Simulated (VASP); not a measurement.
# NaBe2Se2 (P-6m2) in VASP: settings compared

Aim: see how the results for NaBe2Se2 move with the level of theory and the settings. Levels: revPBE, BLYP. Tasks: single point.

Everything below comes from runs of VASP 6.6.1. Logs are shortened: lines on timing, memory, paths and dates and some standing lists are left out, and cuts for length are marked.

## Step 1: The cell of the first run

The structure is hexagonal, space group P-6m2 (No. 187). Conventional cell: a = 3.702 Å, b = 3.702 Å, c = 8.119 Å, α = 90.00°, β = 90.00°, γ = 120.00°. Within 4.1 Å of Na (site symmetry -6m2) lie 6 Se at 3.08 Å and 6 Be at 3.59 Å and 6 Na at 3.70 Å. Within 3.0 Å of Be (site symmetry 3m) lie 3 Se at 2.24 Å and 1 Be at 2.36 Å. Within 3.1 Å of Se (site symmetry 3m) lie 3 Be at 2.24 Å and 3 Na at 3.08 Å.

## Step 2: Single point, revPBE

Contents of INCAR:

```
SYSTEM = NaBe2Se2
PREC = Accurate
ENCUT = 520
EDIFF = 1E-6
ISMEAR = -1
SIGMA = 0.05
LREAL = .FALSE.
LASPH = .TRUE.
NELM = 60
ALGO = Normal
ISIF = 2
LWAVE = .FALSE.
LCHARG = .FALSE.
GGA = RE
NBANDS = 20
```

Contents of KPOINTS:

```
regular mesh
0
G
  6 6 3
  0 0 0
```

Contents of POSCAR:

```
NaBe2Se2
1.0
    3.7017118682      0.0000000000      0.0000000000
   -1.8508559341      3.2057765153      0.0000000000
    0.0000000000      0.0000000000      8.1191550303
Na Be Se
1 2 2
Direct
    0.0000000000      0.0000000000      0.5000000000
    0.3333333333      0.6666666667      0.1454364210
    0.3333333333      0.6666666667      0.8545635790
    0.6666666667      0.3333333333      0.2270881988
    0.6666666667      0.3333333333      0.7729118012
```

Potentials or basis: VASP PAW PBE potentials, release 64 (Na_pv, Be, Se).

Started as:

```console
$ cat potpaw_PBE.64/Na_pv/POTCAR potpaw_PBE.64/Be/POTCAR potpaw_PBE.64/Se/POTCAR > POTCAR
$ mpirun -np 1 vasp_std > vasp.out
```

OUTCAR:

```text
SYSTEM = NaBe2Se2
   PREC = Accurate
   ENCUT = 520
   EDIFF = 1E-6
   ISMEAR = -1
   LREAL = .FALSE.
   LASPH = .TRUE.
   NELM = 60
   ISIF = 2
   GGA = RE

 ion  position               nearest neighbor table
   1  0.000  0.000  0.500-
   2  0.333  0.667  0.145-   4 2.24   4 2.24   4 2.24   3 2.36
   3  0.333  0.667  0.855-   5 2.24   5 2.24   5 2.24   2 2.36
   4  0.667  0.333  0.227-   2 2.24   2 2.24   2 2.24
   5  0.667  0.333  0.773-   3 2.24   3 2.24   3 2.24

  LATTYP: Found a hexagonal cell.
 ALAT       =     3.7017118682
 C/A-ratio  =     2.1933514329

  Lattice vectors:

 A1 = (   3.7017118682,   0.0000000000,   0.0000000000)
 A2 = (  -1.8508559341,   3.2057765153,   0.0000000000)
 A3 = (   0.0000000000,   0.0000000000,   8.1191550303)

Analysis of symmetry for initial positions (statically):
=====================================================================
 Subroutine PRICEL returns:
 Original cell was already a primitive cell.

 Routine SETGRP: Setting up the symmetry group for a
 hexagonal supercell.

 Subroutine GETGRP returns: Found 12 space group operations
 (whereof 12 operations were pure point group operations)
 out of a pool of 24 trial point group operations.

The static configuration has the point symmetry D_3h.

Analysis of symmetry for dynamics (positions and initial velocities):
=====================================================================
 Subroutine PRICEL returns:
 Original cell was already a primitive cell.

 Routine SETGRP: Setting up the symmetry group for a
 hexagonal supercell.

 Subroutine GETGRP returns: Found 12 space group operations
 (whereof 12 operations were pure point group operations)
 out of a pool of 24 trial point group operations.

The dynamic configuration has the point symmetry D_3h.

 Subroutine INISYM returns: Found 12 space group operations
 (whereof 12 operations are pure point group operations),
 and found     1 'primitive' translations

----------------------------------------------------------------------------------------

                                     Primitive cell

  volume of cell :      96.3489

  direct lattice vectors                    reciprocal lattice vectors
     3.701711868  0.000000000  0.000000000     0.270145283  0.155968452  0.000000000
    -1.850855934  3.205776515  0.000000000     0.000000000  0.311936904  0.000000000
     0.000000000  0.000000000  8.119155030     0.000000000  0.000000000  0.123165526

  length of vectors
     3.701711868  3.701711868  8.119155030     0.311936904  0.311936904  0.123165526

  position of ions in fractional coordinates (direct lattice)
     0.000000000  0.000000000  0.500000000
     0.333333333  0.666666667  0.145436421
     0.333333333  0.666666667  0.854563579
     0.666666667  0.333333333  0.227088199
     0.666666667  0.333333333  0.772911801

  ion indices of the primitive-cell ions
   primitive index   ion index
                 1           1
                 2           2
                 3           3
                 4           4
                 5           5

----------------------------------------------------------------------------------------

 KPOINTS: regular mesh

Automatic generation of k-mesh.
 Grid dimensions read from file:
 generate k-points for:    6    6    3

 Generating k-lattice:

  Cartesian coordinates                     Fractional coordinates (reciprocal lattice)
     0.045024214  0.025994742  0.000000000     0.166666667  0.000000000  0.000000000
     0.000000000  0.051989484  0.000000000     0.000000000  0.166666667  0.000000000
     0.000000000  0.000000000  0.041055175     0.000000000  0.000000000  0.333333333

  Length of vectors
     0.051989484  0.051989484  0.041055175

  Shift w.r.t. Gamma in fractional coordinates (k-lattice)
     0.000000000  0.000000000  0.000000000

 Subroutine IBZKPT returns following result:
 ===========================================

 Found     14 irreducible k-points:

 Following reciprocal coordinates:
            Coordinates               Weight
  0.000000  0.000000  0.000000      1.000000
  0.166667 -0.000000  0.000000      6.000000
  0.333333  0.000000  0.000000      6.000000
  0.500000 -0.000000  0.000000      3.000000
  0.166667  0.166667  0.000000      6.000000
  0.333333  0.166667  0.000000     12.000000
  0.333333  0.333333  0.000000      2.000000
  0.000000  0.000000  0.333333      2.000000
  0.166667 -0.000000  0.333333     12.000000
  0.333333  0.000000  0.333333     12.000000
  0.500000 -0.000000  0.333333      6.000000
  0.166667  0.166667  0.333333     12.000000
  0.333333  0.166667  0.333333     24.000000
  0.333333  0.333333  0.333333      4.000000
   k-points           NKPTS =     14   k-points in BZ     NKDIM =     14   number of bands    NBANDS=     20
   number of dos      NEDOS =    301   number of ions     NIONS =      5
   total plane-waves  NPLWV =  47040
   dimension x,y,z NGX =    28 NGY =   28 NGZ =   60
   dimension x,y,z NGXF=    56 NGYF=   56 NGZF=  120
   ions per type =               1   2   2
   NGX,Y,Z   is equivalent  to a cutoff of  12.57, 12.57, 12.29 a.u.
   NGXF,Y,Z  is equivalent  to a cutoff of  25.15, 25.15, 24.57 a.u.
 SYSTEM =  NaBe2Se2
   PREC   = accura    normal or accurate (medium, high low for compatibility)
   ISTART =      0    job   : 0-new  1-cont  2-samecut
   ICHARG =      2    charge: 1-file 2-atom 10-const
   ISPIN  =      1    spin polarized calculation?
   LNONCOLLINEAR =      F non collinear calculations
   LSORBIT =      F    spin-orbit coupling
   LASPH  =      T    aspherical Exc in radial PAW
   ENCUT  =  520.0 eV  38.22 Ry    6.18 a.u.   6.88  6.88 15.10*2*pi/ulx,y,z
   NELM   =     60;   NELMIN=  2; NELMDL= -5     # of ELM steps
   EDIFF  = 0.1E-05   stopping-criterion for ELM
   LREAL  =      F    real-space projection
   EDIFFG = 0.1E-04   stopping-criterion for IOM
   NSW    =      0    number of steps for IOM
   IBRION =     -1    ionic relax: 0-MD 1-quasi-New 2-CG
   NFREE  =      0    steps in history (QN), initial steepest desc. (CG)
   ISIF   =      2    stress and relaxation
   ISYM   =      2    0-nonsym 1-usesym 2-fastsym
   POTIM  = 0.5000    time-step for ionic-motion
   TEBEG  =    0.0;   TEEND  =   0.0 temperature during run
   PSTRESS=    0.0 pullay stress
   NELECT =      23.0000    total number of electrons
   NUPDOWN=      -1.0000    fix difference up-down
   EMIN   =  10.00;   EMAX   =-10.00  energy-range for DOS
   EFERMI =   0.00;   METHOD = LEGACY
   ISMEAR =    -1;   SIGMA  =   0.05  broadening in eV -4-tet -1-fermi 0-gaus
   EFERMI_NEDOS =   21; number of points for ismear=-14 and -15
   IALGO  =     38    algorithm
   IMIX   =      4    mixing-type and parameters
     AMIX     =   0.40;   BMIX     =  1.00
     AMIX_MAG =   1.60;   BMIX_MAG =  1.00
  volume/ion in A,a.u.               =      19.27       130.04
  Fermi-wavevector in a.u.,A,eV,Ry     =   1.015551  1.919114 14.032294  1.031345
  Thomas-Fermi vector in A             =   2.148844
   LORBIT       =      0    0 simple, 1 ext, 2 COOP (PROOUT), +10 PAW based schemes
   GGA     = RE    functional components
   LHFCALC =     F    Hartree Fock is set to
   AEXX    =    0.0000 exact exchange contribution
   IVDW    =     0    specifies the selected vdW correction
   LEPSILON=     F    determine dielectric tensor
   LRPA    =     F    only Hartree local field effects (RPA)
 non-spin polarized calculation
  energy-cutoff  :      520.00
  volume of cell :       96.35
 maximum number of plane-waves:      2613
 NGX is ok and might be reduce to    28

 number of electron      23.0000006 magnetization

 Free energy of the ion-electron system (eV)
  ---------------------------------------------------
  ext. energy  EPLUGINS =         0.00000000
  ---------------------------------------------------
  free energy    TOTEN  =       -17.34466018 eV

  energy without entropy =      -17.33944295  energy(sigma->0) =      -17.34205157

 E-fermi :   3.7344     XC(G=0):  -8.6834

 val. band max:        3.4645643896   @ k =   0.3333   0.1667   0.3333
 cond. band min:       3.7749040827   @ k =   0.3333   0.0000   0.0000
 fundamental gap:      0.3103396932
 Fermi energy:         3.7343594363

 k-point     1 :       0.0000    0.0000    0.0000
  band No.  band energies     occupation
      1     -21.3434      2.00000
      2     -21.3434      2.00000
      3     -21.3332      2.00000
      4     -10.7611      2.00000
      5     -10.4370      2.00000
      6      -2.0734      2.00000
[... 12 lines left out ...]
     19       8.4225      0.00000
     20      12.6061      0.00000

 k-point     2 :       0.1667   -0.0000    0.0000
  band No.  band energies     occupation
      1     -21.3511      2.00000
      2     -21.3452      2.00000
      3     -21.3315      2.00000
      4     -10.5625      2.00000
      5     -10.2518      2.00000
      6      -1.7739      2.00000
[... 12 lines left out ...]
     19       9.4306      0.00000
     20      11.3919      0.00000

 k-point     3 :       0.3333    0.0000    0.0000
  band No.  band energies     occupation
      1     -21.3665      2.00000
      2     -21.3488      2.00000
      3     -21.3282      2.00000
      4     -10.0982      2.00000
      5      -9.8228      2.00000
      6      -2.1108      2.00000
[... 12 lines left out ...]
     19      10.3983      0.00000
     20      11.3863      0.00000

 k-point     4 :       0.5000   -0.0000    0.0000
  band No.  band energies     occupation
      1     -21.3741      2.00000
      2     -21.3506      2.00000
      3     -21.3266      2.00000
      4      -9.8170      2.00000
      5      -9.5667      2.00000
      6      -2.9421      2.00000
[... 12 lines left out ...]
     19      10.0349      0.00000
     20      12.0259      0.00000

 k-point     5 :       0.1667    0.1667    0.0000
  band No.  band energies     occupation
      1     -21.3612      2.00000
      2     -21.3494      2.00000
      3     -21.3290      2.00000
      4     -10.2260      2.00000
      5      -9.9401      2.00000
      6      -1.5149      2.00000
[... 12 lines left out ...]
     19      10.6289      0.00000
     20      11.1581      0.00000

 k-point     6 :       0.3333    0.1667    0.0000
  band No.  band energies     occupation
      1     -21.3702      2.00000
      2     -21.3545      2.00000
      3     -21.3266      2.00000
      4      -9.8247      2.00000
      5      -9.5728      2.00000
      6      -2.5658      2.00000
[... 12 lines left out ...]
     19      10.7463      0.00000
     20      11.0441      0.00000

 k-point     7 :       0.3333    0.3333    0.0000
  band No.  band energies     occupation
      1     -21.3656      2.00000
      2     -21.3638      2.00000
      3     -21.3258      2.00000
      4      -9.6781      2.00000
      5      -9.4392      2.00000
      6      -2.3185      2.00000
[... 12 lines left out ...]
     19      10.7520      0.00000
     20      10.9117      0.00000

 k-point     8 :       0.0000    0.0000    0.3333
  band No.  band energies     occupation
      1     -21.3434      2.00000
      2     -21.3434      2.00000
      3     -21.3332      2.00000
      4     -10.7146      2.00000
      5     -10.4911      2.00000
      6      -1.7268      2.00000
[... 12 lines left out ...]
     19       8.3960      0.00000
     20      12.4091      0.00000

 k-point     9 :       0.1667   -0.0000    0.3333
  band No.  band energies     occupation
      1     -21.3511      2.00000
      2     -21.3452      2.00000
      3     -21.3315      2.00000
      4     -10.5201      2.00000
      5     -10.3009      2.00000
      6      -1.4523      2.00000
[... 12 lines left out ...]
     19       9.3909      0.00000
     20      10.9091      0.00000

 k-point    10 :       0.3333    0.0000    0.3333
  band No.  band energies     occupation
      1     -21.3665      2.00000
      2     -21.3488      2.00000
      3     -21.3282      2.00000
      4     -10.0661      2.00000
      5      -9.8596      2.00000
      6      -2.0623      2.00000
[... 12 lines left out ...]
     19      11.0432      0.00000
     20      11.3856      0.00000

 k-point    11 :       0.5000   -0.0000    0.3333
  band No.  band energies     occupation
      1     -21.3741      2.00000
      2     -21.3506      2.00000
      3     -21.3266      2.00000
      4      -9.7919      2.00000
      5      -9.5953      2.00000
      6      -2.8818      2.00000
[... 12 lines left out ...]
     19      11.1918      0.00000
     20      11.2609      0.00000

 k-point    12 :       0.1667    0.1667    0.3333
  band No.  band energies     occupation
      1     -21.3612      2.00000
      2     -21.3494      2.00000
      3     -21.3291      2.00000
      4     -10.1909      2.00000
      5      -9.9804      2.00000
      6      -1.4700      2.00000
[... 12 lines left out ...]
     19       9.8287      0.00000
     20      10.6808      0.00000

 k-point    13 :       0.3333    0.1667    0.3333
  band No.  band energies     occupation
      1     -21.3702      2.00000
      2     -21.3545      2.00000
      3     -21.3266      2.00000
      4      -9.7991      2.00000
      5      -9.6021      2.00000
      6      -2.5118      2.00000
[... 12 lines left out ...]
     19      10.6685      0.00000
     20      11.3857      0.00000

 k-point    14 :       0.3333    0.3333    0.3333
  band No.  band energies     occupation
      1     -21.3656      2.00000
      2     -21.3638      2.00000
      3     -21.3258      2.00000
      4      -9.6557      2.00000
      5      -9.4646      2.00000
      6      -2.2773      2.00000
[... 12 lines left out ...]
     19      10.9287      0.00000
     20      10.9644      0.00000

------------------------ aborting loop because EDIFF is reached ----------------------------------------

  FORCE on cell =-STRESS in cart. coord.  units (eV):
  Direction    XX          YY          ZZ          XY          YZ          ZX
  --------------------------------------------------------------------------------------
  -------------------------------------------------------------------------------------
  Total        0.0621425      0.0621425      0.0154859      0.0000000      0.0000000      0.0000000
  in kB        1.0333625      1.0333625      0.2575143      0.0000000      0.0000000      0.0000000
  external PRESSURE =       0.7747464 kB  Pullay stress =       0.0000000 kB

 VOLUME and BASIS-vectors are now :
 -----------------------------------------------------------------------------
  energy-cutoff  :      520.00
  volume of cell :       96.35
      direct lattice vectors                 reciprocal lattice vectors
     3.701711868  0.000000000  0.000000000     0.270145283  0.155968452  0.000000000
    -1.850855934  3.205776515  0.000000000     0.000000000  0.311936904  0.000000000
     0.000000000  0.000000000  8.119155030     0.000000000  0.000000000  0.123165526

 POSITION                                       TOTAL-FORCE (eV/Angst)
 -----------------------------------------------------------------------------------
      0.00000      0.00000      4.05958         0.000000     -0.000000      0.000000
     -0.00000      2.13718      1.18082         0.000000     -0.000000     -0.008374
     -0.00000      2.13718      6.93833         0.000000     -0.000000      0.008374
      1.85086      1.06859      1.84376        -0.000000      0.000000      0.010017
      1.85086      1.06859      6.27539        -0.000000     -0.000000     -0.010017
 -----------------------------------------------------------------------------------
    total drift:                               -0.000000      0.000000      0.000000

  FREE ENERGIE OF THE ION-ELECTRON SYSTEM (eV)
  ---------------------------------------------------
  free  energy   TOTEN  =       -17.3446601779 eV

  energy  without entropy=      -17.3394429531  energy(sigma->0) =      -17.34205157
```

It took 17 s on 1 thread of Intel Xeon Platinum 8488C (Sapphire Rapids), shared host; peak memory 0.2 GiB.

Results:

| Quantity | Value |
| --- | --- |
| Free energy | -17.3447 eV |
| Pressure | 0.1 GPa |
| Largest force | 0.010 eV/Å |
| Band gap on the k mesh | zero (an odd number of electrons rules out a gap without spin polarisation) |

Forces in eV/Å, atoms in the order of the input:
```
Na   0.000  0.000  0.000
Be   0.000  0.000 -0.008
Be   0.000  0.000  0.008
Se   0.000  0.000  0.010
Se   0.000  0.000 -0.010
```

Levels at points of the mesh, in eV from the Fermi level:
```
           k point  band 9  band 10  band 11  band 12  band 13  band 14
(0.00, 0.00, 0.00)   -2.27    -1.97    -1.97    -0.38     2.85     2.86
(0.50, 0.00, 0.00)   -3.62    -3.25    -2.09    -0.77     1.65     2.77
```

Caveat: the PAW data sets were made with another functional, which shifts forces and pressure a little.

(Part 1 of 2 ends here.)

The gap in the log of VASP goes by the Fermi energy; the results here count the filled bands.